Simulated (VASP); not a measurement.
# CuSi16 (a cell with a defect) in VASP: further runs

CuSi16 (a cell with a defect) is run at these levels: PBE; tasks: single point.

Program: VASP 6.6.1. These are calculated values, not measurements. Logs are shortened: lines on timing, memory, paths and dates and some standing lists are left out, and cuts for length are marked.

## (1) The cell of the first run

The cell holds a defect, 17 atoms: a = 7.679 Å, b = 7.679 Å, c = 7.679 Å, α = 60.00°, β = 60.00°, γ = 60.00°.

## (2) Single point, PBE

INCAR

```
ALGO     = Normal         # electronic algorithm
EDIFF    = 1E-6           # SCF threshold, eV
ENCUT    = 520            # plane-wave cutoff, eV
GGA      = PE             # functional
GGA_COMPAT= F            
ISIF     = 2              # what is computed and relaxed
ISMEAR   = 0              # smearing method
LASPH    = T              # aspherical terms in the spheres
LCHARG   = T              # write CHGCAR
LELF     = T              # ELF
LREAL    = F              # projectors in reciprocal space
LVHAR    = T            
LWAVE    = F              # write WAVECAR
NBANDS   = 52             # bands
NELECT   = 74.0         
NELM     = 120            # most SCF steps
PREC     = Accurate       # precision mode
SIGMA    = 0.05           # smearing width, eV
```

KPOINTS

```
k-points
0
Gamma
  2 2 2
```

POSCAR

```
CuSi16
1.0
    0.0000000000      5.4300000000      5.4300000000
    5.4300000000      0.0000000000      5.4300000000
    5.4300000000      5.4300000000      0.0000000000
Si Cu
16 1
Direct
    0.0027391344     -0.0033761510     -0.0019542357
    0.1347923573      0.1219936464      0.1157680479
   -0.0008671271     -0.0116916206      0.4911546041
    0.0874511050      0.1302284530      0.6300897790
    0.0081802026      0.4947851750     -0.0014376611
    0.1343502762      0.6193222836      0.1208823204
    0.0015441068      0.4984201657      0.4982437385
    0.1342949355      0.6132229282      0.6257750460
    0.5092155617     -0.0089111418     -0.0036129834
    0.6130081031      0.1255090239      0.1301482505
    0.4588865562      0.0094613260      0.5114563536
    0.6136300184      0.1203254144      0.6238414365
    0.5088720074      0.4973440147     -0.0001162063
    0.6346993554      0.6191851750      0.1238590239
    0.5087026703      0.4929109576      0.4958792818
    0.6132052486      0.6289030387      0.6277098527
    0.8300667587      0.8795997238      0.3772468692
```

Potentials or basis: VASP PAW PBE potentials, release 64 (Si, Cu).

Launch:

```console
cat potpaw_PBE.64/Si/POTCAR potpaw_PBE.64/Cu/POTCAR > POTCAR
mpirun -np 1 vasp_std > vasp.out
```

OUTCAR:

```text
EDIFF = 1E-6
   ENCUT = 520
   GGA = PE
   ISIF = 2
   ISMEAR = 0
   LASPH = T
   LREAL = F
   NELECT = 74.0
   NELM = 120
   PREC = Accurate

 ion  position               nearest neighbor table
   1  0.003  0.997  0.998-   4 2.32   2 2.35   6 2.37  17 2.40  10 2.44
   2  0.135  0.122  0.116-   5 2.34   9 2.35   1 2.35   3 2.36
   3  0.999  0.988  0.491-   4 2.33   8 2.36   2 2.36  12 2.42  17 2.47
   4  0.087  0.130  0.630-   1 2.32   7 2.32   3 2.33  11 2.33
   5  0.008  0.495  0.999-   8 2.34   2 2.34   6 2.34  14 2.34
   6  0.134  0.619  0.121-   5 2.34  13 2.35   1 2.37   7 2.37  17 2.83
   7  0.002  0.498  0.498-   4 2.32   8 2.35   6 2.37  17 2.41  16 2.43
   8  0.134  0.613  0.626-   5 2.34  15 2.35   7 2.35   3 2.36
   9  0.509  0.991  0.996-  14 2.33  10 2.34  12 2.34   2 2.35
  10  0.613  0.126  0.130-  13 2.34   9 2.34  11 2.40   1 2.44  17 2.53
  11  0.459  0.009  0.511-   4 2.33  17 2.33  12 2.38  16 2.39  10 2.40
  12  0.614  0.120  0.624-   9 2.34  15 2.34  11 2.38   3 2.42  17 2.65
  13  0.509  0.497  1.000-  14 2.33  10 2.34  16 2.34   6 2.35
  14  0.635  0.619  0.124-  13 2.33   9 2.33  15 2.33   5 2.34
  15  0.509  0.493  0.496-  14 2.33  16 2.34  12 2.34   8 2.35
  16  0.613  0.629  0.628-  13 2.34  15 2.34  11 2.39   7 2.43  17 2.55
  17  0.830  0.880  0.377-  11 2.33   1 2.40   7 2.41   3 2.47  10 2.53  16 2.55  12 2.65   6 2.83

  LATTYP: Found a face centered cubic cell.
 ALAT       =    10.8600000000

  Lattice vectors:

 A1 = (   0.0000000000,   5.4300000000,   5.4300000000)
 A2 = (   5.4300000000,   0.0000000000,   5.4300000000)
 A3 = (   5.4300000000,   5.4300000000,   0.0000000000)

Analysis of symmetry for initial positions (statically):
=====================================================================
 Subroutine PRICEL returns:
 Original cell was already a primitive cell.

 Routine SETGRP: Setting up the symmetry group for a
 face centered cubic supercell.

 Subroutine GETGRP returns: Found  1 space group operations
 (whereof  1 operations were pure point group operations)
 out of a pool of 48 trial point group operations.

The static configuration has the point symmetry C_1 .

Analysis of symmetry for dynamics (positions and initial velocities):
=====================================================================
 Subroutine PRICEL returns:
 Original cell was already a primitive cell.

 Routine SETGRP: Setting up the symmetry group for a
 face centered cubic supercell.

 Subroutine GETGRP returns: Found  1 space group operations
 (whereof  1 operations were pure point group operations)
 out of a pool of 48 trial point group operations.

The dynamic configuration has the point symmetry C_1 .

 Subroutine INISYM returns: Found  1 space group operations
 (whereof  1 operations are pure point group operations),
 and found     1 'primitive' translations

----------------------------------------------------------------------------------------

                                     Primitive cell

  volume of cell :     320.2060

  direct lattice vectors                    reciprocal lattice vectors
     0.000000000  5.430000000  5.430000000    -0.092081031  0.092081031  0.092081031
     5.430000000  0.000000000  5.430000000     0.092081031 -0.092081031  0.092081031
     5.430000000  5.430000000  0.000000000     0.092081031  0.092081031 -0.092081031

  length of vectors
     7.679179644  7.679179644  7.679179644     0.159489025  0.159489025  0.159489025

  position of ions in fractional coordinates (direct lattice)
     0.002739134  0.996623849  0.998045764
     0.134792357  0.121993646  0.115768048
     0.999132873  0.988308379  0.491154604
     0.087451105  0.130228453  0.630089779
     0.008180203  0.494785175  0.998562339
     0.134350276  0.619322284  0.120882320
[... 9 lines left out ...]
     0.613205249  0.628903039  0.627709853
     0.830066759  0.879599724  0.377246869

  ion indices of the primitive-cell ions
   primitive index   ion index
                 1           1
                 2           2
                 3           3
                 4           4
                 5           5
                 6           6
[... 9 lines left out ...]
                16          16
                17          17

----------------------------------------------------------------------------------------

 KPOINTS: k-points

Automatic generation of k-mesh.
 Grid dimensions read from file:
 generate k-points for:    2    2    2

 Generating k-lattice:

  Cartesian coordinates                     Fractional coordinates (reciprocal lattice)
    -0.046040516  0.046040516  0.046040516     0.500000000  0.000000000  0.000000000
     0.046040516 -0.046040516  0.046040516     0.000000000  0.500000000  0.000000000
     0.046040516  0.046040516 -0.046040516     0.000000000  0.000000000  0.500000000

  Length of vectors
     0.079744512  0.079744512  0.079744512

  Shift w.r.t. Gamma in fractional coordinates (k-lattice)
     0.000000000  0.000000000  0.000000000

 Subroutine IBZKPT returns following result:
 ===========================================

 Found      8 irreducible k-points:

 Following reciprocal coordinates:
            Coordinates               Weight
  0.000000  0.000000  0.000000      1.000000
  0.500000  0.000000  0.000000      1.000000
  0.000000  0.500000  0.000000      1.000000
  0.000000  0.000000  0.500000      1.000000
  0.500000  0.500000  0.500000      1.000000
  0.500000  0.500000  0.000000      1.000000
  0.000000  0.500000  0.500000      1.000000
  0.500000  0.000000  0.500000      1.000000
   k-points           NKPTS =      8   k-points in BZ     NKDIM =      8   number of bands    NBANDS=     52
   number of dos      NEDOS =    301   number of ions     NIONS =     17
   total plane-waves  NPLWV = 216000
   dimension x,y,z NGX =    60 NGY =   60 NGZ =   60
   dimension x,y,z NGXF=   120 NGYF=  120 NGZF=  120
   ions per type =              16   1
   NGX,Y,Z   is equivalent  to a cutoff of  12.99, 12.99, 12.99 a.u.
   NGXF,Y,Z  is equivalent  to a cutoff of  25.98, 25.98, 25.98 a.u.
 SYSTEM =  unknown system
   PREC   = accura    normal or accurate (medium, high low for compatibility)
   ISTART =      0    job   : 0-new  1-cont  2-samecut
   ICHARG =      2    charge: 1-file 2-atom 10-const
   ISPIN  =      1    spin polarized calculation?
   LNONCOLLINEAR =      F non collinear calculations
   LSORBIT =      F    spin-orbit coupling
   LASPH  =      T    aspherical Exc in radial PAW
   ENCUT  =  520.0 eV  38.22 Ry    6.18 a.u.  14.28 14.28 14.28*2*pi/ulx,y,z
   NELM   =    120;   NELMIN=  2; NELMDL= -5     # of ELM steps
   EDIFF  = 0.1E-05   stopping-criterion for ELM
   LREAL  =      F    real-space projection
   EDIFFG = 0.1E-04   stopping-criterion for IOM
   NSW    =      0    number of steps for IOM
   IBRION =     -1    ionic relax: 0-MD 1-quasi-New 2-CG
   NFREE  =      0    steps in history (QN), initial steepest desc. (CG)
   ISIF   =      2    stress and relaxation
   ISYM   =      2    0-nonsym 1-usesym 2-fastsym
   POTIM  = 0.5000    time-step for ionic-motion
   TEBEG  =    0.0;   TEEND  =   0.0 temperature during run
   PSTRESS=    0.0 pullay stress
   NELECT =      74.0000    total number of electrons
   NUPDOWN=      -1.0000    fix difference up-down
   EMIN   =  10.00;   EMAX   =-10.00  energy-range for DOS
   EFERMI =   0.00;   METHOD = LEGACY
   ISMEAR =     0;   SIGMA  =   0.05  broadening in eV -4-tet -1-fermi 0-gaus
   EFERMI_NEDOS =   21; number of points for ismear=-14 and -15
   IALGO  =     38    algorithm
   IMIX   =      4    mixing-type and parameters
     AMIX     =   0.40;   BMIX     =  1.00
     AMIX_MAG =   1.60;   BMIX_MAG =  1.00
  volume/ion in A,a.u.               =      18.84       127.11
  Fermi-wavevector in a.u.,A,eV,Ry     =   1.004636  1.898488 13.732283  1.009294
  Thomas-Fermi vector in A             =   2.137265
   LORBIT       =      0    0 simple, 1 ext, 2 COOP (PROOUT), +10 PAW based schemes
   GGA     = PE    functional components
   LHFCALC =     F    Hartree Fock is set to
   AEXX    =    0.0000 exact exchange contribution
   IVDW    =     0    specifies the selected vdW correction
   LEPSILON=     F    determine dielectric tensor
   LRPA    =     F    only Hartree local field effects (RPA)
 non-spin polarized calculation
 Gauss-broadening in eV      SIGMA  =   0.05
  energy-cutoff  :      520.00
  volume of cell :      320.21
 maximum number of plane-waves:      8646
 NGX is ok and might be reduce to    60

 number of electron      73.9999996 magnetization

 Free energy of the ion-electron system (eV)
  ---------------------------------------------------
  ext. energy  EPLUGINS =         0.00000000
  ---------------------------------------------------
  free energy    TOTEN  =       -94.21163426 eV

  energy without entropy =      -94.21163407  energy(sigma->0) =      -94.21163417

 E-fermi :   6.3842     XC(G=0):  -9.6084

 val. band max:        6.2222273086   @ k =   0.0000   0.0000   0.0000
 cond. band min:       6.5460637670   @ k =   0.0000   0.0000   0.0000
 fundamental gap:      0.3238364584
 Fermi energy:         6.3841521261

 k-point     1 :       0.0000    0.0000    0.0000
  band No.  band energies     occupation
      1      -5.8933      2.00000
      2      -3.5445      2.00000
      3      -3.5067      2.00000
      4      -3.4746      2.00000
      5      -3.4678      2.00000
      6      -2.0392      2.00000
[... 41 lines left out ...]
     48       8.4589      0.00000
     49       8.7177      0.00000

 k-point     2 :       0.5000    0.0000    0.0000
  band No.  band energies     occupation
      1      -5.1852      2.00000
      2      -4.9840      2.00000
      3      -3.3284      2.00000
      4      -3.1883      2.00000
      5      -3.1684      2.00000
      6      -3.0386      2.00000
[... 41 lines left out ...]
     48       9.7516      0.00000
     49       9.8126      0.00000

 k-point     3 :       0.0000    0.5000    0.0000
  band No.  band energies     occupation
      1      -5.2191      2.00000
      2      -4.9386      2.00000
      3      -3.2954      2.00000
      4      -3.2619      2.00000
      5      -3.1603      2.00000
      6      -3.0413      2.00000
[... 41 lines left out ...]
     48       9.7960      0.00000
     49       9.9395      0.00000

 k-point     4 :       0.0000    0.0000    0.5000
  band No.  band energies     occupation
      1      -5.2169      2.00000
      2      -4.9412      2.00000
      3      -3.2944      2.00000
      4      -3.2632      2.00000
      5      -3.1605      2.00000
      6      -3.0395      2.00000
[... 41 lines left out ...]
     48       9.7905      0.00000
     49       9.9478      0.00000

 k-point     5 :       0.5000    0.5000    0.5000
  band No.  band energies     occupation
      1      -5.2322      2.00000
      2      -4.9237      2.00000
      3      -3.2848      2.00000
      4      -3.2585      2.00000
      5      -3.1716      2.00000
      6      -3.0449      2.00000
[... 41 lines left out ...]
     48       9.7994      0.00000
     49       9.8996      0.00000

 k-point     6 :       0.5000    0.5000    0.0000
  band No.  band energies     occupation
      1      -4.9288      2.00000
      2      -4.7215      2.00000
      3      -3.8704      2.00000
      4      -3.7771      2.00000
      5      -3.7452      2.00000
      6      -3.7383      2.00000
[... 41 lines left out ...]
     48      10.4996      0.00000
     49      10.5114      0.00000

 k-point     7 :       0.0000    0.5000    0.5000
  band No.  band energies     occupation
      1      -4.9256      2.00000
      2      -4.7257      2.00000
      3      -3.8707      2.00000
      4      -3.7729      2.00000
      5      -3.7505      2.00000
      6      -3.7350      2.00000
[... 41 lines left out ...]
     48      10.4889      0.00000
     49      10.5214      0.00000

 k-point     8 :       0.5000    0.0000    0.5000
  band No.  band energies     occupation
      1      -4.9307      2.00000
      2      -4.7192      2.00000
      3      -3.8691      2.00000
      4      -3.7770      2.00000
      5      -3.7461      2.00000
      6      -3.7398      2.00000
[... 41 lines left out ...]
     48      10.4942      0.00000
     49      10.5147      0.00000
 [bands above 49 left out]

------------------------ aborting loop because EDIFF is reached ----------------------------------------

  FORCE on cell =-STRESS in cart. coord.  units (eV):
  Direction    XX          YY          ZZ          XY          YZ          ZX
  --------------------------------------------------------------------------------------
  -------------------------------------------------------------------------------------
  Total       -2.0763491     -1.6316146     -1.7170066     -0.2344553     -0.0586079     -0.2824824
  in kB      -10.3891846     -8.1639190     -8.5911847     -1.1731164     -0.2932497     -1.4134242
  external PRESSURE =      -9.0480961 kB  Pullay stress =       0.0000000 kB

 VOLUME and BASIS-vectors are now :
 -----------------------------------------------------------------------------
  energy-cutoff  :      520.00
  volume of cell :      320.21
      direct lattice vectors                 reciprocal lattice vectors
     0.000000000  5.430000000  5.430000000    -0.092081031  0.092081031  0.092081031
     5.430000000  0.000000000  5.430000000     0.092081031 -0.092081031  0.092081031
     5.430000000  5.430000000  0.000000000     0.092081031  0.092081031 -0.092081031

 POSITION                                       TOTAL-FORCE (eV/Angst)
 -----------------------------------------------------------------------------------
     10.83106      5.43426      5.42654        -0.005007     -0.019548     -0.016644
      1.29105      1.36054      1.39435         0.005040      0.002992     -0.005940
      8.03348      8.09226     10.79181         0.016346      0.013142      0.005018
      4.12853      3.89625      1.18200        -0.002528      0.004782      0.005218
      8.10888      5.46661      2.73110        -0.003367     -0.004682     -0.000442
      4.01931      1.38591      4.09244         0.007153     -0.001982      0.000602
[... 9 lines left out ...]
      6.82341      6.73817      6.74465         0.004261     -0.007207      0.002705
      6.82468      6.55571      9.28349        -0.000147      0.019878      0.000751
 -----------------------------------------------------------------------------------
    total drift:                               -0.000241     -0.000088      0.000311

  FREE ENERGIE OF THE ION-ELECTRON SYSTEM (eV)
  ---------------------------------------------------
  free  energy   TOTEN  =       -94.2116342648 eV

  energy  without entropy=      -94.2116340678  energy(sigma->0) =      -94.21163417
```

It took 5.9 min on 1 thread of Intel Xeon 8481C, shared host; peak memory 0.53 GiB.

What came out:

```
Free energy   : -94.2116 eV
Largest force : 0.035 eV/Å
```

Forces in eV/Å, atoms in the order of the input:
```
Si  -0.005 -0.020 -0.017
Si   0.005  0.003 -0.006
Si   0.016  0.013  0.005
Si  -0.003  0.005  0.005
Si  -0.003 -0.005  0.000
Si   0.007 -0.002  0.001
Si  -0.009  0.007  0.001
Si   0.000 -0.013  0.002
Si   0.003 -0.012  0.002
Si  -0.002  0.034  0.002
Si   0.003 -0.008 -0.001
Si  -0.009 -0.003  0.002
Si  -0.006 -0.011  0.000
Si  -0.001 -0.002  0.000
Si   0.001  0.001  0.001
Si   0.004 -0.007  0.003
Cu   0.000  0.020  0.001
```

Levels at points of the mesh, in eV from the Fermi level:
```csv
k point,band 34,band 35,band 36,band 37,band 38,band 39,band 40,band 41
"(0.00, 0.00, 0.00)",-0.88,-0.64,-0.20,-0.16,0.16,0.59,0.60,0.62
"(0.50, 0.00, 0.00)",-0.93,-0.90,-0.74,-0.73,0.43,1.25,1.33,1.34
"(0.00, 0.50, 0.00)",-0.90,-0.84,-0.78,-0.68,0.59,1.10,1.29,1.32
"(0.00, 0.00, 0.50)",-0.90,-0.84,-0.78,-0.70,0.58,1.11,1.29,1.33
"(0.50, 0.50, 0.50)",-0.89,-0.85,-0.74,-0.60,0.57,1.06,1.29,1.34
"(0.50, 0.50, 0.00)",-1.52,-1.43,-1.41,-0.96,0.67,1.06,2.02,2.08
"(0.00, 0.50, 0.50)",-1.51,-1.46,-1.40,-0.99,0.68,1.05,2.02,2.06
"(0.50, 0.00, 0.50)",-1.53,-1.42,-1.41,-0.95,0.66,1.06,2.02,2.08
```

Caveat: the k points lie up to 0.50 Å⁻¹ apart; the cell carries a net charge on a neutralising background, which shifts energy and pressure; the cell is charged against a uniform background, so pressure and absolute levels hang on convention.

[end of part 1 of 2]
